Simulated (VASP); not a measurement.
# LiCl (Pmc2_1) in VASP: single point with PBE

Aim: the single point of LiCl with PBE.

All numbers are computed with VASP 6.6.1; they aren't measurements. Logs are shortened: lines on timing, memory, paths and dates and some standing lists are left out, and cuts for length are marked.

**1. The cell of the first run**

It takes space group Pmc2_1 (No. 26, orthorhombic). Conventional cell: a = 3.660 Å, b = 10.613 Å, c = 6.469 Å, α = 90.00°, β = 90.00°, γ = 90.00°. Li (site symmetry m) has 4 Cl at 2.32 to 2.46 Å within 3.1 Å. Within 3.0 Å of Li (site symmetry m) lie 4 Cl at 2.30 to 2.46 Å. Within 3.4 Å of Li (site symmetry m) lie 5 Cl at 2.51 to 2.66 Å and 2 Li at 3.36 Å. Within 3.0 Å of Cl (site symmetry m) lie 4 Li at 2.30 to 2.51 Å. Within 3.1 Å of Cl (site symmetry m) lie 4 Li at 2.32 to 2.51 Å. Cl (site symmetry m) has 5 Li at 2.46 to 2.66 Å within 3.2 Å.

**2. Single point, PBE**

Contents of POSCAR:

```
LiCl
1.0
    3.6598793212      0.0000000000      0.0000000000
    0.0000000000     10.6128281622      0.0000000000
    0.0000000000      0.0000000000      6.4691362265
Li Cl
6 6
Direct
    0.0000000000      0.8947840123      0.0823621494
    0.0000000000      0.6064807777      0.9109500082
    0.5000000000      0.7545392842      0.5498202539
    0.0000000000      0.1052159877      0.5823621494
    0.0000000000      0.3935192223      0.4109500082
    0.5000000000      0.2454607158      0.0498202539
    0.0000000000      0.5924857573      0.5521978542
    0.0000000000      0.9031014432      0.4448073999
    0.5000000000      0.7586067408      0.9608428534
    0.0000000000      0.4075142427      0.0521978542
    0.0000000000      0.0968985568      0.9448073999
    0.5000000000      0.2413932592      0.4608428534
```

Contents of INCAR.step1:

```
SYSTEM = LiCl
  PREC = Accurate
  ENCUT = 520
  EDIFF = 1E-7
  ISMEAR = 0
  SIGMA = 0.02
  LREAL = .False.
  LASPH = .True.
  NELM = 100
  ALGO = Normal
  ISIF = 2
  LWAVE = .False.
  LCHARG = .True.
  GGA = PE
  NBANDS = 42
```

Contents of KPOINTS.step1:

```
Automatic mesh
0
Gamma
  6 2 4
  0 0 0
```

Contents of INCAR.step2:

```
SYSTEM = LiCl
  PREC = Accurate
  ENCUT = 520
  EDIFF = 1E-7
  ISMEAR = -5
  SIGMA = 0.02
  LREAL = .False.
  LASPH = .True.
  NELM = 100
  ALGO = Normal
  ISIF = 2
  LWAVE = .False.
  LCHARG = .False.
  GGA = PE
  LORBIT = 11
  NEDOS = 2001
  ICHARG = 11
```

Contents of KPOINTS.step2:

```
Automatic mesh
0
Gamma
  9 3 6
  0 0 0
```

Potentials or basis: VASP PAW PBE potentials, release 64 (Li_sv, Cl).

Run with:

```sh
> cat potpaw_PBE.64/Li_sv/POTCAR potpaw_PBE.64/Cl/POTCAR > POTCAR
> cp INCAR.step1 INCAR
> cp KPOINTS.step1 KPOINTS
> mpirun -np 1 vasp_std > vasp.out
> cp INCAR.step2 INCAR
> cp KPOINTS.step2 KPOINTS
> mpirun -np 1 vasp_std > vasp.out
```

OUTCAR:

```text
SYSTEM = LiCl
   PREC = Accurate
   ENCUT = 520
   EDIFF = 1E-7
   ISMEAR = -5
   LREAL = .False.
   LASPH = .True.
   NELM = 100
   ISIF = 2
   GGA = PE
   LORBIT = 11
   ICHARG = 11

 ion  position               nearest neighbor table
   1  0.000  0.895  0.082-  11 2.32   8 2.35   9 2.46   9 2.46
   2  0.000  0.606  0.911-  10 2.30   7 2.33   9 2.46   9 2.46
   3  0.500  0.755  0.550-   8 2.51   8 2.51   7 2.51   7 2.51
   4  0.000  0.105  0.582-   8 2.32  11 2.35  12 2.46  12 2.46
   5  0.000  0.394  0.411-   7 2.30  10 2.33  12 2.46  12 2.46
   6  0.500  0.245  0.050-  11 2.51  11 2.51  10 2.51  10 2.51
   7  0.000  0.592  0.552-   5 2.30   2 2.33   3 2.51   3 2.51
   8  0.000  0.903  0.445-   4 2.32   1 2.35   3 2.51   3 2.51
   9  0.500  0.759  0.961-   1 2.46   1 2.46   2 2.46   2 2.46
  10  0.000  0.408  0.052-   2 2.30   5 2.33   6 2.51   6 2.51
  11  0.000  0.097  0.945-   1 2.32   4 2.35   6 2.51   6 2.51
  12  0.500  0.241  0.461-   4 2.46   4 2.46   5 2.46   5 2.46

  LATTYP: Found a simple orthorhombic cell.
 ALAT       =     3.6598793212
 B/A-ratio  =     1.7675818405
 C/A-ratio  =     2.8997754381

  Lattice vectors:

 A1 = (  -3.6598793212,   0.0000000000,   0.0000000000)
 A2 = (   0.0000000000,   0.0000000000,   6.4691362265)
 A3 = (   0.0000000000,  10.6128281622,   0.0000000000)

Analysis of symmetry for initial positions (statically):
=====================================================================
 Subroutine PRICEL returns:
 Original cell was already a primitive cell.

 Routine SETGRP: Setting up the symmetry group for a
 simple orthorhombic supercell.

 Subroutine GETGRP returns: Found  4 space group operations
 (whereof  2 operations were pure point group operations)
 out of a pool of  8 trial point group operations.

The static configuration has the point symmetry C_1h.
 The point group associated with its full space group is C_2v.

Analysis of symmetry for dynamics (positions and initial velocities):
=====================================================================
 Subroutine PRICEL returns:
 Original cell was already a primitive cell.

 Routine SETGRP: Setting up the symmetry group for a
 simple orthorhombic supercell.

 Subroutine GETGRP returns: Found  4 space group operations
 (whereof  2 operations were pure point group operations)
 out of a pool of  8 trial point group operations.

The dynamic configuration has the point symmetry C_1h.
 The point group associated with its full space group is C_2v.

 Subroutine INISYM returns: Found  4 space group operations
 (whereof  2 operations are pure point group operations),
 and found     1 'primitive' translations

----------------------------------------------------------------------------------------

                                     Primitive cell

  volume of cell :     251.2721

  direct lattice vectors                    reciprocal lattice vectors
     3.659879321  0.000000000  0.000000000     0.273233053  0.000000000  0.000000000
     0.000000000 10.612828162  0.000000000     0.000000000  0.094225590  0.000000000
     0.000000000  0.000000000  6.469136226     0.000000000  0.000000000  0.154580143

  length of vectors
     3.659879321 10.612828162  6.469136226     0.273233053  0.094225590  0.154580143

  position of ions in fractional coordinates (direct lattice)
     0.000000000  0.894784012  0.082362149
     0.000000000  0.606480778  0.910950008
     0.500000000  0.754539284  0.549820254
     0.000000000  0.105215988  0.582362149
     0.000000000  0.393519222  0.410950008
     0.500000000  0.245460716  0.049820254
     0.000000000  0.592485757  0.552197854
     0.000000000  0.903101443  0.444807400
     0.500000000  0.758606741  0.960842853
     0.000000000  0.407514243  0.052197854
     0.000000000  0.096898557  0.944807400
     0.500000000  0.241393259  0.460842853

  ion indices of the primitive-cell ions
   primitive index   ion index
                 1           1
                 2           2
                 3           3
                 4           4
                 5           5
                 6           6
                 7           7
                 8           8
                 9           9
                10          10
                11          11
                12          12

----------------------------------------------------------------------------------------

 KPOINTS: Automatic mesh

Automatic generation of k-mesh.
 Grid dimensions read from file:
 generate k-points for:    9    3    6

 Generating k-lattice:

  Cartesian coordinates                     Fractional coordinates (reciprocal lattice)
     0.030359228  0.000000000  0.000000000     0.111111111  0.000000000  0.000000000
     0.000000000  0.031408530  0.000000000     0.000000000  0.333333333  0.000000000
     0.000000000  0.000000000  0.025763357     0.000000000  0.000000000  0.166666667

  Length of vectors
     0.030359228  0.031408530  0.025763357

  Shift w.r.t. Gamma in fractional coordinates (k-lattice)
     0.000000000  0.000000000  0.000000000

 TETIRR: Found    477 inequivalent tetrahedra from      972

 Subroutine IBZKPT returns following result:
 ===========================================

 Found     40 irreducible k-points:

 Following reciprocal coordinates:
            Coordinates               Weight
  0.000000  0.000000  0.000000      1.000000
  0.111111  0.000000  0.000000      2.000000
  0.222222  0.000000  0.000000      2.000000
  0.333333  0.000000  0.000000      2.000000
  0.444444  0.000000  0.000000      2.000000
  0.000000  0.333333  0.000000      2.000000
[... 16 lines left out ...]
  0.222222  0.000000  0.333333      4.000000
  0.333333  0.000000  0.333333      4.000000
 [... further k-points ...]
   k-points           NKPTS =     40   k-points in BZ     NKDIM =     40   number of bands    NBANDS=     37
   number of dos      NEDOS =   2001   number of ions     NIONS =     12
   total plane-waves  NPLWV = 107520
   dimension x,y,z NGX =    28 NGY =   80 NGZ =   48
   dimension x,y,z NGXF=    56 NGYF=  160 NGZF=   96
   ions per type =               6   6
   NGX,Y,Z   is equivalent  to a cutoff of  12.72, 12.53, 12.34 a.u.
   NGXF,Y,Z  is equivalent  to a cutoff of  25.44, 25.06, 24.67 a.u.
 SYSTEM =  LiCl
   PREC   = accura    normal or accurate (medium, high low for compatibility)
   ISTART =      0    job   : 0-new  1-cont  2-samecut
   ICHARG =     11    charge: 1-file 2-atom 10-const
   ISPIN  =      1    spin polarized calculation?
   LNONCOLLINEAR =      F non collinear calculations
   LSORBIT =      F    spin-orbit coupling
   LASPH  =      T    aspherical Exc in radial PAW
   ENCUT  =  520.0 eV  38.22 Ry    6.18 a.u.   6.80 19.73 12.03*2*pi/ulx,y,z
   NELM   =    100;   NELMIN=  2; NELMDL=  0     # of ELM steps
   EDIFF  = 0.1E-06   stopping-criterion for ELM
   LREAL  =      F    real-space projection
   EDIFFG = 0.1E-05   stopping-criterion for IOM
   NSW    =      0    number of steps for IOM
   IBRION =     -1    ionic relax: 0-MD 1-quasi-New 2-CG
   NFREE  =      0    steps in history (QN), initial steepest desc. (CG)
   ISIF   =      2    stress and relaxation
   ISYM   =      2    0-nonsym 1-usesym 2-fastsym
   POTIM  = 0.5000    time-step for ionic-motion
   TEBEG  =    0.0;   TEEND  =   0.0 temperature during run
   PSTRESS=    0.0 pullay stress
   NELECT =      60.0000    total number of electrons
   NUPDOWN=      -1.0000    fix difference up-down
   EMIN   =  10.00;   EMAX   =-10.00  energy-range for DOS
   EFERMI =   0.00;   METHOD = LEGACY
   ISMEAR =    -5;   SIGMA  =   0.02  broadening in eV -4-tet -1-fermi 0-gaus
   EFERMI_NEDOS =   21; number of points for ismear=-14 and -15
   IALGO  =     38    algorithm
   IMIX   =      4    mixing-type and parameters
     AMIX     =   0.40;   BMIX     =  1.00
     AMIX_MAG =   1.60;   BMIX_MAG =  1.00
  volume/ion in A,a.u.               =      20.94       141.31
  Fermi-wavevector in a.u.,A,eV,Ry     =   1.015649  1.919299 14.035006  1.031544
  Thomas-Fermi vector in A             =   2.148948
   LORBIT       =     11    0 simple, 1 ext, 2 COOP (PROOUT), +10 PAW based schemes
   GGA     = PE    functional components
   LHFCALC =     F    Hartree Fock is set to
   AEXX    =    0.0000 exact exchange contribution
   IVDW    =     0    specifies the selected vdW correction
   LEPSILON=     F    determine dielectric tensor
   LRPA    =     F    only Hartree local field effects (RPA)
 non-spin polarized calculation
 Fermi weights with tetrahedron method with Bloechl corrections
  energy-cutoff  :      520.00
  volume of cell :      251.27
 maximum number of plane-waves:      6792
 NGX is ok and might be reduce to    28

 number of electron      59.9999963 magnetization

 Free energy of the ion-electron system (eV)
  ---------------------------------------------------
  ext. energy  EPLUGINS =         0.00000000
  ---------------------------------------------------
  free energy    TOTEN  =       -44.04221657 eV

  energy without entropy =      -44.04221657  energy(sigma->0) =      -44.04221657

 E-fermi :  -0.7425     XC(G=0):  -7.6216

 val. band max:       -0.7607849741   @ k =   0.0000   0.0000   0.0000
 cond. band min:       4.6663109373   @ k =   0.0000   0.0000   0.0000
 fundamental gap:      5.4270959114
 Fermi energy:        -0.7425164636

 k-point     1 :       0.0000    0.0000    0.0000
  band No.  band energies     occupation
      1     -44.4052      2.00000
      2     -44.4052      2.00000
      3     -44.3261      2.00000
      4     -44.3256      2.00000
      5     -44.3009      2.00000
      6     -44.3004      2.00000
[... 29 lines left out ...]
     36       7.4261      0.00000
     37       8.1138      0.00000

 k-point     2 :       0.1111    0.0000    0.0000
  band No.  band energies     occupation
      1     -44.4051      2.00000
      2     -44.4051      2.00000
      3     -44.3260      2.00000
      4     -44.3255      2.00000
      5     -44.3008      2.00000
      6     -44.3004      2.00000
[... 29 lines left out ...]
     36       7.4091      0.00000
     37       8.0147      0.00000
[... 838 lines left out ...]
     36       7.3135      0.00000
     37       7.8370      0.00000

 k-point    24 :       0.3333    0.0000    0.3333
  band No.  band energies     occupation
      1     -44.4046      2.00000
      2     -44.4046      2.00000
      3     -44.3254      2.00000
      4     -44.3252      2.00000
      5     -44.3003      2.00000
      6     -44.3000      2.00000
[... 29 lines left out ...]
     36       7.4773      0.00000
     37       7.6159      0.00000

 [... further k-points ...]

------------------------ aborting loop because EDIFF is reached ----------------------------------------

  FORCE on cell =-STRESS in cart. coord.  units (eV):
  Direction    XX          YY          ZZ          XY          YZ          ZX
  --------------------------------------------------------------------------------------
  -------------------------------------------------------------------------------------
  Total       -0.1304370     -0.0911045     -0.1208459      0.0000000      0.0000000      0.0000000
  in kB       -0.8317011     -0.5809063     -0.7705452      0.0000000      0.0000000      0.0000000
  external PRESSURE =      -0.7277175 kB  Pullay stress =       0.0000000 kB

 VOLUME and BASIS-vectors are now :
 -----------------------------------------------------------------------------
  energy-cutoff  :      520.00
  volume of cell :      251.27
      direct lattice vectors                 reciprocal lattice vectors
     3.659879321  0.000000000  0.000000000     0.273233053  0.000000000  0.000000000
     0.000000000 10.612828162  0.000000000     0.000000000  0.094225590  0.000000000
     0.000000000  0.000000000  6.469136226     0.000000000  0.000000000  0.154580143

 POSITION                                       TOTAL-FORCE (eV/Angst)
 -----------------------------------------------------------------------------------
      0.00000      9.49619      0.53281         0.000000     -0.002995     -0.000387
      0.00000      6.43648      5.89306         0.000000      0.001896      0.002480
      1.82994      8.00780      3.55686         0.000000     -0.000072      0.002987
      0.00000      1.11664      3.76738         0.000000      0.002995     -0.000387
      0.00000      4.17635      2.65849         0.000000     -0.001896      0.002480
      1.82994      2.60503      0.32229         0.000000      0.000072      0.002987
      0.00000      6.28795      3.57224         0.000000      0.001977     -0.005570
      0.00000      9.58446      2.87752         0.000000     -0.006469     -0.001422
      1.82994      8.05096      6.21582         0.000000      0.000872      0.001913
      0.00000      4.32488      0.33768         0.000000     -0.001977     -0.005570
      0.00000      1.02837      6.11209         0.000000      0.006469     -0.001422
      1.82994      2.56187      2.98126         0.000000     -0.000872      0.001913
 -----------------------------------------------------------------------------------
    total drift:                                0.000000      0.000000     -0.000145

  FREE ENERGIE OF THE ION-ELECTRON SYSTEM (eV)
  ---------------------------------------------------
  free  energy   TOTEN  =       -44.0422165671 eV

  energy  without entropy=      -44.0422165671  energy(sigma->0) =      -44.04221657

 total charge

# of ion       s       p       d       tot
------------------------------------------
    1        2.013   0.043   0.000   2.056
    2        2.014   0.044   0.000   2.058
    3        2.006   0.033   0.000   2.040
    4        2.013   0.043   0.000   2.056
    5        2.014   0.044   0.000   2.058
    6        2.006   0.033   0.000   2.040
    7        1.588   3.599   0.000   5.187
    8        1.588   3.596   0.000   5.184
    9        1.586   3.591   0.000   5.177
   10        1.588   3.599   0.000   5.187
   11        1.588   3.596   0.000   5.184
   12        1.586   3.591   0.000   5.177
--------------------------------------------------
tot         21.591  21.813   0.000  43.404
```

Wall time 7 min (1 thread of Intel Xeon Platinum 8488C (Sapphire Rapids), shared host); peak memory 0.44 GiB.

Results:

```
Valence electrons inside the program's atomic spheres : Li 2.06, 2.04 (each value once); Cl 5.19, 5.18 (each value once)
```

Caveat: the cutoff is under 1.25 times the usual one of these potentials, so pressure, stress and relaxed cells hold a basis-set (Pulay) error.
